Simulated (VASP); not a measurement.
# Be3B (P-6m2) in VASP: notebook

Be3B is run at these levels: PBE; tasks: single point, relaxation of cell and atoms.

All numbers are computed with VASP 6.6.1; they aren't measurements. Logs are shortened: lines on timing, memory, paths and dates and some standing lists are left out, and cuts for length are marked.

### 1 The cell of the first run

It takes space group P-6m2 (No. 187, hexagonal). The conventional cell has a = 2.277 Å, b = 2.277 Å, c = 6.719 Å, α = 90.00°, β = 90.00°, γ = 120.00°. Within 3.0 Å of Be (site symmetry -6m2) lie 12 Be at 2.26 to 2.28 Å. Within 2.7 Å of Be (site symmetry 3m) lie 3 B at 2.01 Å and 9 Be at 2.26 to 2.28 Å. B (site symmetry -6m2) has 6 Be at 2.01 Å and 6 B at 2.28 Å within 2.7 Å.

The cell was generated, and may not be a known phase.

### 2 Single point, PBE

INCAR

```
SYSTEM = Be3B
PREC     = Accurate       ! precision mode
ENCUT    = 600            ! plane-wave cutoff, eV
EDIFF    = 1E-6           ! SCF threshold, eV
ISMEAR   = 0              ! smearing method
SIGMA    = 0.1            ! smearing width, eV
LREAL    = .FALSE.        ! projectors in reciprocal space
LASPH    = .TRUE.         ! aspherical terms in the spheres
NELM     = 120            ! most SCF steps
ALGO     = Normal         ! electronic algorithm
ISIF     = 2              ! what is computed and relaxed
LWAVE    = .FALSE.        ! write WAVECAR
LCHARG   = .FALSE.        ! write CHGCAR
GGA      = PE             ! functional
NBANDS   = 12             ! bands
GGA_COMPAT= .FALSE.
```

KPOINTS

```
regular mesh
0
G
  12 12 4
  0 0 0
```

POSCAR

```
Be3B
1.0
    2.2773125126      0.0000000031      0.0000000000
   -1.1386562590      1.9722104868      0.0000000000
    0.0000000000      0.0000000000      6.7192851308
Be B
3 1
Direct
    0.6666666667      0.3333333333      0.5000000000
    0.3333333333      0.6666666667      0.2268688293
    0.3333333333      0.6666666667      0.7731311707
    0.6666666667      0.3333333333      0.0000000000
```

Potentials or basis: VASP PAW PBE potentials, release 64 (Be, B).

The run is started by

```console
$ cat potpaw_PBE.64/Be/POTCAR potpaw_PBE.64/B/POTCAR > POTCAR
$ mpirun -np 1 vasp_std > vasp.out
```

OUTCAR:

```text
SYSTEM = Be3B
   PREC = Accurate
   ENCUT = 600
   EDIFF = 1E-6
   ISMEAR = 0
   LREAL = .FALSE.
   LASPH = .TRUE.
   NELM = 120
   ISIF = 2
   GGA = PE

 ion  position               nearest neighbor table
   1  0.667  0.333  0.500-   2 2.26   3 2.26   2 2.26   3 2.26   2 2.26   3 2.26
   2  0.333  0.667  0.227-   4 2.01   4 2.01   4 2.01   1 2.26   1 2.26   1 2.26
   3  0.333  0.667  0.773-   4 2.01   4 2.01   4 2.01   1 2.26   1 2.26   1 2.26
   4  0.667  0.333  0.000-   2 2.01   3 2.01   2 2.01   3 2.01   2 2.01   3 2.01

  LATTYP: Found a hexagonal cell.
 ALAT       =     2.2773125126
 C/A-ratio  =     2.9505327414

  Lattice vectors:

 A1 = (   2.2773125126,   0.0000000031,   0.0000000000)
 A2 = (  -1.1386562590,   1.9722104868,   0.0000000000)
 A3 = (   0.0000000000,   0.0000000000,   6.7192851308)

Analysis of symmetry for initial positions (statically):
=====================================================================
 Subroutine PRICEL returns:
 Original cell was already a primitive cell.

 Routine SETGRP: Setting up the symmetry group for a
 hexagonal supercell.

 Subroutine GETGRP returns: Found 12 space group operations
 (whereof 12 operations were pure point group operations)
 out of a pool of 24 trial point group operations.

The static configuration has the point symmetry D_3h.

Analysis of symmetry for dynamics (positions and initial velocities):
=====================================================================
 Subroutine PRICEL returns:
 Original cell was already a primitive cell.

 Routine SETGRP: Setting up the symmetry group for a
 hexagonal supercell.

 Subroutine GETGRP returns: Found 12 space group operations
 (whereof 12 operations were pure point group operations)
 out of a pool of 24 trial point group operations.

The dynamic configuration has the point symmetry D_3h.

 Subroutine INISYM returns: Found 12 space group operations
 (whereof 12 operations are pure point group operations),
 and found     1 'primitive' translations

----------------------------------------------------------------------------------------

                                     Primitive cell

  volume of cell :      30.1786

  direct lattice vectors                    reciprocal lattice vectors
     2.277312513  0.000000003  0.000000000     0.439114085  0.253522636  0.000000000
    -1.138656259  1.972210487  0.000000000    -0.000000001  0.507045270  0.000000000
     0.000000000  0.000000000  6.719285131     0.000000000  0.000000000  0.148825356

[... 99 lines left out ...]
   NUPDOWN=      -1.0000    fix difference up-down
   EMIN   =  10.00;   EMAX   =-10.00  energy-range for DOS
   EFERMI =   0.00;   METHOD = LEGACY
   ISMEAR =     0;   SIGMA  =   0.10  broadening in eV -4-tet -1-fermi 0-gaus
   EFERMI_NEDOS =   21; number of points for ismear=-14 and -15
   IALGO  =     38    algorithm
   IMIX   =      4    mixing-type and parameters
     AMIX     =   0.40;   BMIX     =  1.00
     AMIX_MAG =   1.60;   BMIX_MAG =  1.00
  volume/ion in A,a.u.               =       7.54        50.91
  Fermi-wavevector in a.u.,A,eV,Ry     =   1.093762  2.066910 16.276847  1.196314
  Thomas-Fermi vector in A             =   2.230053
   LORBIT       =      0    0 simple, 1 ext, 2 COOP (PROOUT), +10 PAW based schemes
   GGA     = PE    functional components
   LHFCALC =     F    Hartree Fock is set to
   AEXX    =    0.0000 exact exchange contribution
   IVDW    =     0    specifies the selected vdW correction
   LEPSILON=     F    determine dielectric tensor
   LRPA    =     F    only Hartree local field effects (RPA)
 non-spin polarized calculation
 Gauss-broadening in eV      SIGMA  =   0.10
  energy-cutoff  :      600.00
  volume of cell :       30.18
 maximum number of plane-waves:      1032
   NGX =  9   NGY =  9   NGZ = 27

 number of electron       9.0000000 magnetization

 Free energy of the ion-electron system (eV)
  ---------------------------------------------------
  ext. energy  EPLUGINS =         0.00000000
  ---------------------------------------------------
  free energy    TOTEN  =       -16.53570100 eV

  energy without entropy =      -16.52554207  energy(sigma->0) =      -16.53062154

 E-fermi :   7.8103     XC(G=0): -11.0298

 val. band max:        7.8093037581   @ k =   0.3333   0.1667   0.2500
 cond. band min:       7.8639109129   @ k =   0.3333   0.2500   0.5000
 fundamental gap:      0.0546071548
 Fermi energy:         7.8102747359

 k-point     1 :       0.0000    0.0000    0.0000
  band No.  band energies     occupation
      1      -6.7632      2.00000
      2      -2.4223      2.00000
      3      -2.3178      2.00000
      4       2.8003      2.00000
      5       8.7395      0.00000
      6      17.5967      0.00000
      7      17.5967      0.00000
      8      18.8475      0.00000
      9      20.1193      0.00000
     10      23.7458      0.00000
     11      23.7462      0.00000
     12      24.4430      0.00000
[... 331 lines left out ...]
 k-point    24 :       0.3333    0.0000    0.2500
  band No.  band energies     occupation
      1      -3.3883      2.00000
      2      -0.0726      2.00000
      3       1.9123      2.00000
      4       5.0495      2.00000
      5       7.3685      2.00000
      6      10.7675      0.00000
      7      12.9793      0.00000
      8      13.7123      0.00000
      9      14.1287      0.00000
     10      17.8904      0.00000
     11      18.5994      0.00000
     12      19.4022      0.00000

 [... further k-points ...]

------------------------ aborting loop because EDIFF is reached ----------------------------------------

  FORCE on cell =-STRESS in cart. coord.  units (eV):
  Direction    XX          YY          ZZ          XY          YZ          ZX
  --------------------------------------------------------------------------------------
  -------------------------------------------------------------------------------------
  Total        0.0877762      0.0877762      0.0204529     -0.0000000     -0.0000000      0.0000000
  in kB        4.6600245      4.6600245      1.0858440     -0.0000000     -0.0000000      0.0000000
  external PRESSURE =       3.4686310 kB  Pullay stress =       0.0000000 kB

 VOLUME and BASIS-vectors are now :
 -----------------------------------------------------------------------------
  energy-cutoff  :      600.00
  volume of cell :       30.18
      direct lattice vectors                 reciprocal lattice vectors
     2.277312513  0.000000003  0.000000000     0.439114085  0.253522636  0.000000000
    -1.138656259  1.972210487  0.000000000    -0.000000001  0.507045270  0.000000000
     0.000000000  0.000000000  6.719285131     0.000000000  0.000000000  0.148825356

 POSITION                                       TOTAL-FORCE (eV/Angst)
 -----------------------------------------------------------------------------------
      1.13866      0.65740      3.35964         0.000000      0.000000     -0.000000
     -0.00000      1.31481      1.52440         0.000000     -0.000000     -0.007628
     -0.00000      1.31481      5.19489         0.000000      0.000000      0.007628
      1.13866      0.65740      0.00000        -0.000000      0.000000     -0.000000
 -----------------------------------------------------------------------------------
    total drift:                               -0.000000      0.000000      0.000000

  FREE ENERGIE OF THE ION-ELECTRON SYSTEM (eV)
  ---------------------------------------------------
  free  energy   TOTEN  =       -16.5357010035 eV

  energy  without entropy=      -16.5255420685  energy(sigma->0) =      -16.53062154
```

OSZICAR:

```text
N       E                     dE             d eps       ncg     rms          rms(c)
DAV:   1     0.614139655906E+01    0.61414E+01   -0.40049E+03  1368   0.677E+02
DAV:   2    -0.159646202079E+02   -0.22106E+02   -0.20945E+02  1900   0.128E+02
DAV:   3    -0.166791335674E+02   -0.71451E+00   -0.70034E+00  1852   0.171E+01
DAV:   4    -0.166829817581E+02   -0.38482E-02   -0.38464E-02  1696   0.135E+00
DAV:   5    -0.166830017577E+02   -0.20000E-04   -0.19998E-04  1772   0.895E-02    0.240E+00
DAV:   6    -0.165776488356E+02    0.10535E+00   -0.13686E-01  1836   0.175E+00    0.141E+00
DAV:   7    -0.165459583349E+02    0.31691E-01   -0.40410E-02  1888   0.114E+00    0.777E-01
DAV:   8    -0.165357576985E+02    0.10201E-01   -0.11871E-02  1704   0.718E-01    0.611E-02
DAV:   9    -0.165357103141E+02    0.47384E-04   -0.41608E-04  1772   0.129E-01    0.284E-02
DAV:  10    -0.165357013412E+02    0.89729E-05   -0.36288E-05  1708   0.365E-02    0.413E-03
DAV:  11    -0.165357010035E+02    0.33767E-06   -0.27740E-06  1644   0.961E-03
   1 F= -.16535701E+02 E0= -.16530622E+02  d E =-.101589E-01
```

Wall time 36 s (1 thread of Intel Xeon 8259CL, shared host); peak memory 0.15 GiB.

What came out:

```yaml
Free_energy: -16.5357 eV
Pressure: 0.3 GPa
Largest_force: 0.008 eV/Å
Band_gap_on_the_k_mesh: zero (an odd number of electrons rules out a gap without spin polarisation)
```

Forces on the atoms (eV/Å):
```
Be   0.000  0.000  0.000
Be   0.000  0.000 -0.008
Be   0.000  0.000  0.008
B    0.000  0.000  0.000
```

Levels at points of the mesh, in eV from the Fermi level:
```tsv
k point	band 1	band 2	band 3	band 4	band 5	band 6	band 7	band 8
(0.00, 0.00, 0.00)	-14.57	-10.23	-10.13	-5.01	0.93	9.79	9.79	11.04
(0.50, 0.00, 0.00)	-7.56	-6.65	-4.99	-4.03	-0.55	0.78	2.60	5.05
(0.00, 0.00, 0.50)	-14.54	-11.28	-7.54	-7.35	4.15	5.52	9.79	9.79
(0.50, 0.00, 0.50)	-7.51	-6.62	-5.36	-3.85	0.43	1.11	2.21	2.61
```

### 3 Relaxation of cell and atoms, PBE

This run uses another cell than the first one, of 7.14 Å³/atom.

INCAR

```
SYSTEM = Be3B
ALGO     = Normal         ! electronic algorithm
EDIFF    = 1E-7           ! SCF threshold, eV
EDIFFG   = -0.04          ! ionic threshold
ENCUT    = 600            ! plane-wave cutoff, eV
GGA      = PE             ! functional
GGA_COMPAT= .False.      
IBRION   = 2              ! ionic algorithm
ISIF     = 3              ! what is computed and relaxed
ISMEAR   = 0              ! smearing method
LASPH    = .True.         ! aspherical terms in the spheres
LCHARG   = .False.        ! write CHGCAR
LREAL    = .False.        ! projectors in reciprocal space
LWAVE    = .False.        ! write WAVECAR
NELM     = 120            ! most SCF steps
NELMIN   = 4            
NSW      = 90             ! ionic steps
PREC     = Accurate       ! precision mode
SIGMA    = 0.1            ! smearing width, eV
```

KPOINTS

```
k-points
0
Gamma
  12 12 4
  0 0 0
```

POSCAR

```
Be3B
1.0
    2.1496051700      0.0000000000      0.0000000000
   -1.0748025900      1.8616126900      0.0000000000
    0.0000000000      0.0000000000      7.1358087900
Be B
3 1
Direct
    0.6666666700      0.3333333300      0.5000000000
    0.3333333300      0.6666666700      0.2463857700
    0.3333333300      0.6666666700      0.7536142300
    0.6666666700      0.3333333300      0.0000000000
```

Potentials or basis: VASP PAW PBE potentials, release 64 (Be, B).

The run is started by

```console
$ cat potpaw_PBE.64/Be/POTCAR potpaw_PBE.64/B/POTCAR > POTCAR
$ mpirun -np 1 vasp_std > vasp.out
```

Wall time 3 min (1 thread of Intel Xeon 8259CL, shared host); peak memory 0.15 GiB.

It converged, with:

* Free energy: -16.5356 eV
* Relaxed volume: 7.57 Å³/atom
* Relaxed cell: a = 2.280 Å, b = 2.280 Å, c = 6.722 Å, α = 90.00°, β = 90.00°, γ = 120.00°
* Space group after relaxing (to 0.1 Å): P-6m2 (No. 187)
* Energy gained by relaxing: 84.2 meV/atom
* Ionic steps: 10
* Pressure after relaxing: 0.0 GPa
* Largest force after relaxing: 0.015 eV/Å
* Band gap on the k mesh: zero (an odd number of electrons rules out a gap without spin polarisation)

Forces in eV/Å, atoms in the order of the input:
```
Be   0.000  0.000  0.000
Be   0.000  0.000 -0.015
Be   0.000  0.000  0.015
B    0.000  0.000  0.000
```

Stress tensor (GPa, compression positive):
```
 0.06  0.00  0.00
 0.00  0.06  0.00
 0.00  0.00 -0.19
```

Step by step:
| step | energy change (eV) | largest force (eV/Å) | pressure (GPa) | volume (Å³) |
| --- | --- | --- | --- | --- |
| 1 | 0.0000 | 0.6806 | 6.09 | 28.56 |
| 2 | -0.1441 | 0.7260 | 0.01 | 29.68 |
| 3 | -0.2291 | 0.2980 | -9.32 | 33.00 |
| 4 | -0.2825 | 0.4361 | -6.94 | 31.71 |
| 5 | -0.3122 | 0.0285 | 0.29 | 30.46 |
| 6 | -0.3215 | 0.1469 | -2.43 | 30.88 |
| 7 | -0.3365 | 0.0336 | 0.18 | 30.23 |
| 8 | -0.3367 | 0.0218 | 0.46 | 30.16 |
| 9 | -0.3367 | 0.0192 | 0.52 | 30.15 |
| 10 | -0.3369 | 0.0155 | -0.02 | 30.26 |

Final structure:
```yaml
crystal:
  lattice:
    - [2.27998, 0.00000, 0.00000]
    - [-1.13999, 1.97452, 0.00000]
    - [0.00000, 0.00000, 6.72225]
  atoms:
    - { symbol: Be, position: [0.66667, 0.33333, 0.50000] }
    - { symbol: Be, position: [0.33333, 0.66667, 0.22691] }
    - { symbol: Be, position: [0.33333, 0.66667, 0.77309] }
    - { symbol: B, position: [0.66667, 0.33333, 0.00000] }
```

Levels at points of the mesh, in eV from the Fermi level:
```
           k point  band 1  band 2  band 3  band 4  band 5  band 6  band 7  band 8
(0.00, 0.00, 0.00)  -14.55  -10.21  -10.11   -4.99    0.94    9.76    9.76   11.04
(0.50, 0.00, 0.00)   -7.54   -6.64   -4.97   -4.02   -0.55    0.77    2.60    5.03
(0.00, 0.00, 0.50)  -14.51  -11.26   -7.52   -7.33    4.16    5.53    9.76    9.76
(0.50, 0.00, 0.50)   -7.49   -6.61   -5.35   -3.84    0.43    1.10    2.20    2.60
```

The gap in the log of VASP goes by the Fermi energy; the results here count the filled bands.